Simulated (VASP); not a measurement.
Input of a VASP 6.6.1 run:

Contents of INCAR:

```
SYSTEM = Na7N3
PREC = Accurate ; ENCUT = 520
EDIFF = 1E-7 ; ISMEAR = 0
SIGMA = 0.1 ; LREAL = .FALSE.
LASPH = .TRUE. ; NELM = 150
ALGO = Normal ; ISIF = 2
LWAVE = .FALSE. ; LCHARG = .TRUE.
ISPIN = 2 ; MAGMOM = 0 0 0 0 0 0 0 1 1 1
LORBIT = 11 ; GGA = PE
LELF = .TRUE. ; LVHAR = .TRUE.
NBANDS = 47
```

KPOINTS

```
regular mesh
0
G
  3 3 3
  0 0 0
```

POSCAR

```
Na7N3
1.0
    3.5527012634      2.0511530308      8.7045281865
   -3.5527012634      2.0511530308      8.7045281865
    0.0000000000     -4.1023060615      8.7045281865
Na N
7 3
Direct
    0.5000000000      0.5000000000      0.5000000000
    0.2107292135      0.2107292135      0.7297597193
    0.7297597193      0.2107292135      0.2107292135
    0.2107292135      0.7297597193      0.2107292135
    0.7892707865      0.2702402807      0.7892707865
    0.2702402807      0.7892707865      0.7892707865
    0.7892707865      0.7892707865      0.2702402807
    0.4139537205      0.4139537205      0.4139537205
    0.5860462795      0.5860462795      0.5860462795
    0.0000000000      0.0000000000      0.0000000000
```

Potentials or basis: VASP PAW PBE potentials, release 64 (Na_pv, N).

The run is started by

```bash
$ cat potpaw_PBE.64/Na_pv/POTCAR potpaw_PBE.64/N/POTCAR > POTCAR
$ mpirun -np 1 vasp_std > vasp.out
```

(1) What does it give for the band gap on the k mesh?

(2) What does it give for the net moment?

Results:

(1) zero (filled and empty bands overlap).

(2) 2.01 μB per cell.

Time and hardware: the PBE single point behind this (10 atoms in its input) needed 15 min of wall time on one MPI rank of Intel Xeon Platinum 8259CL (Skylake/Cascade Lake). The host was shared, so the time is rough.
